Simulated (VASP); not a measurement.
# NbC (Niobocarbide) (Fm-3m) in VASP: settings compared

Aim: see how the results for NbC (Niobocarbide) move with the level of theory and the settings. Levels: PBEsol, BLYP+D3(BJ). Tasks: single point.

Everything below comes from runs of VASP 6.6.1. Logs are shortened: lines on timing, memory, paths and dates and some standing lists are left out, and cuts for length are marked.

### Step 1. The cell of the first run

Symmetry: Fm-3m, No. 225, cubic system. Conventional cell: a = 4.499 Å, b = 4.499 Å, c = 4.499 Å, α = 90.00°, β = 90.00°, γ = 90.00°. Nb (site symmetry m-3m) has 6 C at 2.25 Å within 3.0 Å. Within 3.0 Å of C (site symmetry m-3m) lie 6 Nb at 2.25 Å.

### Step 2. Single point, PBEsol

INCAR reads:

```
SYSTEM = NbC
  ALGO = Normal
  EDIFF = 1E-6
  ENCUT = 600
  GGA = PS
  GGA_COMPAT = .False.
  ISIF = 2
  ISMEAR = -1
  LASPH = .True.
  LCHARG = .True.
  LELF = .True.
  LREAL = .False.
  LVHAR = .True.
  LWAVE = .False.
  NBANDS = 16
  NELM = 120
  PREC = Accurate
  SIGMA = 0.05
```

KPOINTS reads:

```
k-points
0
Gamma
  10 10 10
  0 0 0
```

POSCAR reads:

```
NbC
1.0
    0.0000000000      2.2493487756      2.2493487756
    2.2493487756      0.0000000000      2.2493487756
    2.2493487756      2.2493487756      0.0000000000
Nb C
1 1
Direct
    0.0000000000      0.0000000000      0.0000000000
    0.5000000000      0.5000000000      0.5000000000
```

Potentials or basis: VASP PAW PBE potentials, release 64 (Nb_sv, C).

On the command line:

```bash
> cat potpaw_PBE.64/Nb_sv/POTCAR potpaw_PBE.64/C/POTCAR > POTCAR
> mpirun -np 1 vasp_std > vasp.out
```

OUTCAR:

```text
SYSTEM = NbC
   EDIFF = 1E-6
   ENCUT = 600
   GGA = PS
   ISIF = 2
   ISMEAR = -1
   LASPH = .True.
   LREAL = .False.
   NELM = 120
   PREC = Accurate

 ion  position               nearest neighbor table
   1  0.000  0.000  0.000-   2 2.25   2 2.25   2 2.25   2 2.25   2 2.25   2 2.25
   2  0.500  0.500  0.500-   1 2.25   1 2.25   1 2.25   1 2.25   1 2.25   1 2.25

  LATTYP: Found a face centered cubic cell.
 ALAT       =     4.4986975512

  Lattice vectors:

 A1 = (   0.0000000000,   2.2493487756,   2.2493487756)
 A2 = (   2.2493487756,   0.0000000000,   2.2493487756)
 A3 = (   2.2493487756,   2.2493487756,   0.0000000000)

Analysis of symmetry for initial positions (statically):
=====================================================================
 Subroutine PRICEL returns:
 Original cell was already a primitive cell.

 Routine SETGRP: Setting up the symmetry group for a
 face centered cubic supercell.

 Subroutine GETGRP returns: Found 48 space group operations
 (whereof 48 operations were pure point group operations)
 out of a pool of 48 trial point group operations.

The static configuration has the point symmetry O_h .

Analysis of symmetry for dynamics (positions and initial velocities):
=====================================================================
 Subroutine PRICEL returns:
 Original cell was already a primitive cell.

 Routine SETGRP: Setting up the symmetry group for a
 face centered cubic supercell.

 Subroutine GETGRP returns: Found 48 space group operations
 (whereof 48 operations were pure point group operations)
 out of a pool of 48 trial point group operations.

The dynamic configuration has the point symmetry O_h .

 Subroutine INISYM returns: Found 48 space group operations
 (whereof 48 operations are pure point group operations),
 and found     1 'primitive' translations

----------------------------------------------------------------------------------------

                                     Primitive cell

  volume of cell :      22.7615

  direct lattice vectors                    reciprocal lattice vectors
     0.000000000  2.249348776  2.249348776    -0.222286559  0.222286559  0.222286559
     2.249348776  0.000000000  2.249348776     0.222286559 -0.222286559  0.222286559
     2.249348776  2.249348776  0.000000000     0.222286559  0.222286559 -0.222286559

  length of vectors
     3.181059545  3.181059545  3.181059545     0.385011615  0.385011615  0.385011615

  position of ions in fractional coordinates (direct lattice)
     0.000000000  0.000000000  0.000000000
     0.500000000  0.500000000  0.500000000

  ion indices of the primitive-cell ions
   primitive index   ion index
                 1           1
                 2           2

----------------------------------------------------------------------------------------

 KPOINTS: k-points

Automatic generation of k-mesh.
 Grid dimensions read from file:
 generate k-points for:   10   10   10

 Generating k-lattice:

  Cartesian coordinates                     Fractional coordinates (reciprocal lattice)
    -0.022228656  0.022228656  0.022228656     0.100000000  0.000000000  0.000000000
     0.022228656 -0.022228656  0.022228656     0.000000000  0.100000000  0.000000000
     0.022228656  0.022228656 -0.022228656     0.000000000  0.000000000  0.100000000

  Length of vectors
     0.038501161  0.038501161  0.038501161

  Shift w.r.t. Gamma in fractional coordinates (k-lattice)
     0.000000000  0.000000000  0.000000000

 Subroutine IBZKPT returns following result:
 ===========================================

 Found     47 irreducible k-points:

 Following reciprocal coordinates:
            Coordinates               Weight
  0.000000  0.000000  0.000000      1.000000
  0.100000  0.000000  0.000000      8.000000
  0.200000  0.000000  0.000000      8.000000
  0.300000  0.000000  0.000000      8.000000
  0.400000  0.000000  0.000000      8.000000
  0.500000  0.000000  0.000000      4.000000
[... 16 lines left out ...]
  0.300000  0.300000  0.000000      6.000000
  0.400000  0.300000  0.000000     24.000000
 [... further k-points ...]
   k-points           NKPTS =     47   k-points in BZ     NKDIM =     47   number of bands    NBANDS=     16
   number of dos      NEDOS =    301   number of ions     NIONS =      2
   total plane-waves  NPLWV =  21952
   dimension x,y,z NGX =    28 NGY =   28 NGZ =   28
   dimension x,y,z NGXF=    56 NGYF=   56 NGZF=   56
   ions per type =               1   1
   NGX,Y,Z   is equivalent  to a cutoff of  14.63, 14.63, 14.63 a.u.
   NGXF,Y,Z  is equivalent  to a cutoff of  29.27, 29.27, 29.27 a.u.
 SYSTEM =  NbC
   PREC   = accura    normal or accurate (medium, high low for compatibility)
   ISTART =      0    job   : 0-new  1-cont  2-samecut
   ICHARG =      2    charge: 1-file 2-atom 10-const
   ISPIN  =      1    spin polarized calculation?
   LNONCOLLINEAR =      F non collinear calculations
   LSORBIT =      F    spin-orbit coupling
   LASPH  =      T    aspherical Exc in radial PAW
   ENCUT  =  600.0 eV  44.10 Ry    6.64 a.u.   6.35  6.35  6.35*2*pi/ulx,y,z
   NELM   =    120;   NELMIN=  2; NELMDL= -5     # of ELM steps
   EDIFF  = 0.1E-05   stopping-criterion for ELM
   LREAL  =      F    real-space projection
   EDIFFG = 0.1E-04   stopping-criterion for IOM
   NSW    =      0    number of steps for IOM
   IBRION =     -1    ionic relax: 0-MD 1-quasi-New 2-CG
   NFREE  =      0    steps in history (QN), initial steepest desc. (CG)
   ISIF   =      2    stress and relaxation
   ISYM   =      2    0-nonsym 1-usesym 2-fastsym
   POTIM  = 0.5000    time-step for ionic-motion
   TEBEG  =    0.0;   TEEND  =   0.0 temperature during run
   PSTRESS=    0.0 pullay stress
   NELECT =      17.0000    total number of electrons
   NUPDOWN=      -1.0000    fix difference up-down
   EMIN   =  10.00;   EMAX   =-10.00  energy-range for DOS
   EFERMI =   0.00;   METHOD = LEGACY
   ISMEAR =    -1;   SIGMA  =   0.05  broadening in eV -4-tet -1-fermi 0-gaus
   EFERMI_NEDOS =   21; number of points for ismear=-14 and -15
   IALGO  =     38    algorithm
   IMIX   =      4    mixing-type and parameters
     AMIX     =   0.40;   BMIX     =  1.00
     AMIX_MAG =   1.60;   BMIX_MAG =  1.00
  volume/ion in A,a.u.               =      11.38        76.80
  Fermi-wavevector in a.u.,A,eV,Ry     =   1.485335  2.806876 30.017436  2.206219
  Thomas-Fermi vector in A             =   2.598759
   LORBIT       =      0    0 simple, 1 ext, 2 COOP (PROOUT), +10 PAW based schemes
   GGA     = PS    functional components
   LHFCALC =     F    Hartree Fock is set to
   AEXX    =    0.0000 exact exchange contribution
   IVDW    =     0    specifies the selected vdW correction
   LEPSILON=     F    determine dielectric tensor
   LRPA    =     F    only Hartree local field effects (RPA)
 non-spin polarized calculation
  energy-cutoff  :      600.00
  volume of cell :       22.76
 maximum number of plane-waves:       769
 NGX is ok and might be reduce to    28
   NGX = 13   NGY = 13   NGZ = 13

 number of electron      17.0000000 magnetization

 Free energy of the ion-electron system (eV)
  ---------------------------------------------------
  ext. energy  EPLUGINS =         0.00000000
  ---------------------------------------------------
  free energy    TOTEN  =       -21.84673234 eV

  energy without entropy =      -21.84376910  energy(sigma->0) =      -21.84525072

 E-fermi :  12.1087     XC(G=0): -13.1223

 val. band max:       12.0005384461   @ k =  -0.4000   0.4000   0.1000
 cond. band min:      12.2594668304   @ k =  -0.2000   0.2000   0.0000
 fundamental gap:      0.2589283843
 Fermi energy:        12.1087233205

 k-point     1 :       0.0000    0.0000    0.0000
  band No.  band energies     occupation
      1     -43.4991      2.00000
      2     -19.2486      2.00000
      3     -19.2486      2.00000
      4     -19.2486      2.00000
      5      -1.1443      2.00000
      6      10.8750      2.00000
[... 8 lines left out ...]
     15      22.0840      0.00000
     16      34.0758      0.00000

 k-point     2 :       0.1000    0.0000    0.0000
  band No.  band energies     occupation
      1     -43.4897      2.00000
      2     -19.3290      2.00000
      3     -19.2562      2.00000
      4     -19.2562      2.00000
      5      -0.8978      2.00000
      6       9.9282      2.00000
[... 8 lines left out ...]
     15      22.6678      0.00000
     16      32.3332      0.00000

 k-point     3 :       0.2000    0.0000    0.0000
  band No.  band energies     occupation
      1     -43.4651      2.00000
      2     -19.5346      2.00000
      3     -19.2760      2.00000
      4     -19.2760      2.00000
      5      -0.2126      2.00000
      6       8.3681      2.00000
[... 8 lines left out ...]
     15      23.9697      0.00000
     16      30.2830      0.00000

 k-point     4 :       0.3000    0.0000    0.0000
  band No.  band energies     occupation
      1     -43.4345      2.00000
      2     -19.7797      2.00000
      3     -19.3003      2.00000
      4     -19.3003      2.00000
      5       0.7702      2.00000
      6       6.7955      2.00000
[... 8 lines left out ...]
     15      25.1469      0.00000
     16      27.7107      0.00000
[... 324 lines left out ...]
 k-point    22 :      -0.2000    0.2000    0.0000
  band No.  band energies     occupation
      1     -43.4239      2.00000
      2     -19.7348      2.00000
      3     -19.4574      2.00000
      4     -19.2914      2.00000
      5       0.9080      2.00000
      6       6.6090      2.00000
[... 8 lines left out ...]
     15      24.8106      0.00000
     16      26.4721      0.00000

 k-point    23 :       0.3000    0.3000    0.0000
  band No.  band energies     occupation
      1     -43.4131      2.00000
      2     -19.7241      2.00000
      3     -19.4271      2.00000
      4     -19.4271      2.00000
      5       0.4428      2.00000
      6       6.8243      2.00000
[... 8 lines left out ...]
     15      26.1325      0.00000
     16      27.1901      0.00000

 k-point    24 :       0.4000    0.3000    0.0000
  band No.  band energies     occupation
      1     -43.3933      2.00000
      2     -19.8236      2.00000
      3     -19.4798      2.00000
      4     -19.4555      2.00000
      5       0.5958      2.00000
      6       7.0168      2.00000
[... 8 lines left out ...]
     15      24.5684      0.00000
     16      27.3322      0.00000

 [... further k-points ...]
[... 5 lines left out ...]
  --------------------------------------------------------------------------------------
  -------------------------------------------------------------------------------------
  Total       -1.4812188     -1.4812188     -1.4812188      0.0000000     -0.0000000      0.0000000
  in kB     -104.2628024   -104.2628024   -104.2628024      0.0000000     -0.0000000      0.0000000
  external PRESSURE =    -104.2628024 kB  Pullay stress =       0.0000000 kB

 VOLUME and BASIS-vectors are now :
 -----------------------------------------------------------------------------
  energy-cutoff  :      600.00
  volume of cell :       22.76
      direct lattice vectors                 reciprocal lattice vectors
     0.000000000  2.249348776  2.249348776    -0.222286559  0.222286559  0.222286559
     2.249348776  0.000000000  2.249348776     0.222286559 -0.222286559  0.222286559
     2.249348776  2.249348776  0.000000000     0.222286559  0.222286559 -0.222286559

 POSITION                                       TOTAL-FORCE (eV/Angst)
 -----------------------------------------------------------------------------------
      0.00000      0.00000      0.00000         0.000000      0.000000      0.000000
      2.24935      2.24935      2.24935         0.000000      0.000000      0.000000
 -----------------------------------------------------------------------------------
    total drift:                               -0.000000      0.000000      0.000000

  FREE ENERGIE OF THE ION-ELECTRON SYSTEM (eV)
  ---------------------------------------------------
  free  energy   TOTEN  =       -21.8467323385 eV

  energy  without entropy=      -21.8437690963  energy(sigma->0) =      -21.84525072
```

Run time: 25 s. Hardware: 1 thread of Intel Xeon Platinum 8375C at 2.90GHz (Ice Lake), shared host; peak memory 0.16 GiB.

Results:

```yaml
Free_energy: -21.8467 eV
Pressure: -10.4 GPa
```

Levels at points of the mesh, in eV from the Fermi level:
```csv
k point,band 5,band 6,band 7,band 8,band 9,band 10,band 11,band 12,band 13,band 14
"(0.00, 0.00, 0.00)",-13.25,-1.23,-1.23,-1.23,-0.11,-0.11,-0.11,0.40,0.40,7.46
"(0.50, 0.00, 0.00)",-9.64,-7.41,-4.96,-4.96,2.14,2.14,3.54,5.74,8.83,8.83
"(0.50, 0.50, 0.00)",-11.87,-4.05,-3.79,-1.22,-1.22,2.00,3.21,3.21,6.37,9.72
```

Caveat: the PAW data sets were made with another functional, which shifts forces and pressure a little.

### Step 3. Single point, PBEsol

This run uses another cell than the first one, of 11.60 Å³/atom, 1.020 times its volume.

INCAR reads:

```
SYSTEM = NbC
PREC = Accurate
ENCUT = 600
EDIFF = 1E-6
ISMEAR = -1
SIGMA = 0.05
LREAL = .False.
LASPH = .True.
NELM = 120
ALGO = Normal
ISIF = 2
LWAVE = .False.
LCHARG = .False.
GGA = PS
NBANDS = 16
GGA_COMPAT = .False.
```

KPOINTS reads:

```
Automatic mesh
0
Gamma
  10 10 10
  0 0 0
```

POSCAR reads:

```
NbC
1.0
    0.0000000000      2.2639553458      2.2639553458
    2.2639553458      0.0000000000      2.2639553458
    2.2639553458      2.2639553458      0.0000000000
Nb C
1 1
Direct
    0.0000000000      0.0000000000      0.0000000000
    0.5000000000      0.5000000000      0.5000000000
```

Potentials or basis: VASP PAW PBE potentials, release 64 (Nb_sv, C).

On the command line:

```bash
> cat potpaw_PBE.64/Nb_sv/POTCAR potpaw_PBE.64/C/POTCAR > POTCAR
> mpirun -np 1 vasp_std > vasp.out
```

It took 26 s on 1 thread of Intel Xeon Platinum 8375C at 2.90GHz (Ice Lake), shared host; peak memory 0.16 GiB.

It converged, with:

- Free energy: -21.8112 eV
- Pressure: -15.6 GPa

Levels at points of the mesh, in eV from the Fermi level:
```tsv
k point	band 5	band 6	band 7	band 8	band 9	band 10	band 11	band 12	band 13	band 14
(0.00, 0.00, 0.00)	-13.15	-1.20	-1.20	-1.20	-0.10	-0.10	-0.10	0.38	0.38	7.24
(0.50, 0.00, 0.00)	-9.64	-7.29	-4.86	-4.86	2.07	2.07	3.44	5.69	8.61	8.61
(0.50, 0.50, 0.00)	-11.75	-3.94	-3.78	-1.22	-1.22	1.93	3.11	3.11	6.14	9.46
```

Caveat: the PAW data sets were made with another functional, which shifts forces and pressure a little.

### Step 4. Single point, PBEsol

This run uses another cell than the first one, of 11.83 Å³/atom, 1.039 times its volume.

INCAR reads:

```
SYSTEM = NbC
PREC     = Accurate       ! precision mode
ENCUT    = 600            ! plane-wave cutoff, eV
EDIFF    = 1E-6           ! SCF threshold, eV
ISMEAR   = -1             ! smearing method
SIGMA    = 0.05           ! smearing width, eV
LREAL    = .FALSE.        ! projectors in reciprocal space
LASPH    = .TRUE.         ! aspherical terms in the spheres
NELM     = 120            ! most SCF steps
ALGO     = Normal         ! electronic algorithm
ISIF     = 2              ! what is computed and relaxed
LWAVE    = .FALSE.        ! write WAVECAR
LCHARG   = .FALSE.        ! write CHGCAR
GGA      = PS             ! functional
NBANDS   = 16             ! bands
GGA_COMPAT= .FALSE.
```

KPOINTS reads:

```
Automatic mesh
0
G
  10 10 10
  0 0 0
```

POSCAR reads:

```
NbC
1.0
    0.0000000000      2.2783758323      2.2783758323
    2.2783758323      0.0000000000      2.2783758323
    2.2783758323      2.2783758323      0.0000000000
Nb C
1 1
Direct
    0.0000000000      0.0000000000      0.0000000000
    0.5000000000      0.5000000000      0.5000000000
```

On the command line:

```bash
> cat potpaw_PBE.64/Nb_sv/POTCAR potpaw_PBE.64/C/POTCAR > POTCAR
> mpirun -np 1 vasp_std > vasp.out
```

Wall time 28 s (1 thread of Intel Xeon Platinum 8375C at 2.90GHz (Ice Lake), shared host); peak memory 0.17 GiB.

Results (log left out):

- Free energy: -21.7620 eV
- Pressure: -20.1 GPa

Levels at points of the mesh, in eV from the Fermi level:
| k point | band 5 | band 6 | band 7 | band 8 | band 9 | band 10 | band 11 | band 12 | band 13 | band 14 |
| --- | --- | --- | --- | --- | --- | --- | --- | --- | --- | --- |
| (0.00, 0.00, 0.00) | -13.05 | -1.17 | -1.17 | -1.17 | -0.09 | -0.09 | -0.09 | 0.36 | 0.36 | 7.02 |
| (0.50, 0.00, 0.00) | -9.64 | -7.18 | -4.76 | -4.76 | 2.01 | 2.01 | 3.34 | 5.63 | 8.41 | 8.41 |
| (0.50, 0.50, 0.00) | -11.64 | -3.85 | -3.78 | -1.22 | -1.22 | 1.87 | 3.01 | 3.01 | 5.93 | 9.22 |

Caveat: the PAW data sets were made with another functional, which shifts forces and pressure a little.

### Step 5. Single point, BLYP+D3(BJ)

This run uses another cell than the first one, of 11.16 Å³/atom, 0.980 times its volume.

INCAR reads:

```
PREC = Accurate
ENCUT = 600
EDIFF = 1E-6
ISMEAR = -1
SIGMA = 0.01
LREAL = False
LASPH = True
NELM = 120
ALGO = Normal
ISIF = 2
LWAVE = False
LCHARG = True
GGA = B5
ALDAX = 1.0
AGGAX = 1.0
AGGAC = 1.0
ALDAC = 0.0
IVDW = 12
VDW_S6 = 1.0
VDW_S8 = 2.6996
VDW_A1 = 0.4298
VDW_A2 = 4.2359
LELF = True
LVHAR = True
NBANDS = 16
GGA_COMPAT = False
```

KPOINTS reads:

```
Automatic mesh
0
Gamma
  10 10 10
```

POSCAR reads:

```
NbC
1.0
    0.0000000000      2.2345500000      2.2345500000
    2.2345500000      0.0000000000      2.2345500000
    2.2345500000      2.2345500000      0.0000000000
Nb C
1 1
Direct
    0.0000000000      0.0000000000      0.0000000000
    0.5000000000      0.5000000000      0.5000000000
```

On the command line:

```bash
> cat potpaw_PBE.64/Nb_sv/POTCAR potpaw_PBE.64/C/POTCAR > POTCAR
> mpirun -np 1 vasp_std > vasp.out
```

It took 19 s on 1 thread of Intel Xeon 6975P-C (Granite Rapids), shared host; peak memory 0.18 GiB.

The run converged. Its results:

- Free energy: -20.6848 eV
- Pressure: -2.9 GPa
- Dispersion energy per atom: -1.120 eV

Levels at points of the mesh, in eV from the Fermi level:
| k point | band 5 | band 6 | band 7 | band 8 | band 9 | band 10 | band 11 | band 12 | band 13 | band 14 |
| --- | --- | --- | --- | --- | --- | --- | --- | --- | --- | --- |
| (0.00, 0.00, 0.00) | -13.16 | -1.14 | -1.14 | -1.14 | -0.12 | -0.12 | -0.12 | 0.49 | 0.49 | 7.99 |
| (0.50, 0.00, 0.00) | -9.60 | -7.25 | -4.96 | -4.96 | 2.20 | 2.20 | 3.63 | 6.32 | 8.91 | 8.91 |
| (0.50, 0.50, 0.00) | -11.92 | -3.89 | -3.55 | -1.15 | -1.15 | 2.08 | 3.26 | 3.26 | 6.51 | 10.32 |

Caveat: the PAW data sets were made with another functional, which shifts forces and pressure a little; pairwise dispersion overbinds metals, which lowers pressure and volume.

### Step 6. Overview

```csv
level,cell,smearing,gap on the mesh (eV),pressure (GPa)
PBEsol,"a = 3.181 Å, angles 60.0°, 2 atoms",fermi-dirac 0.05 eV,none,-10.4
PBEsol,"a = 3.202 Å, angles 60.0°, 2 atoms",fermi-dirac 0.05 eV,none,-15.6
PBEsol,"a = 3.222 Å, angles 60.0°, 2 atoms",fermi-dirac 0.05 eV,none,-20.1
BLYP+D3(BJ),"a = 3.160 Å, angles 60.0°, 2 atoms",fermi-dirac 0.01 eV,none,-2.9
```

Alike in all rows: task single point; potentials or basis VASP PAW PBE potentials, release 64 (Nb_sv, C); no spin polarisation; k mesh 10 × 10 × 10; cutoff (eV) 600.

Caveats: the PAW data sets were made with another functional, which shifts forces and pressure a little; pairwise dispersion overbinds metals, which lowers pressure and volume (some runs).

Total energies depend on the potentials used, so only differences within one code and one set of settings carry meaning.
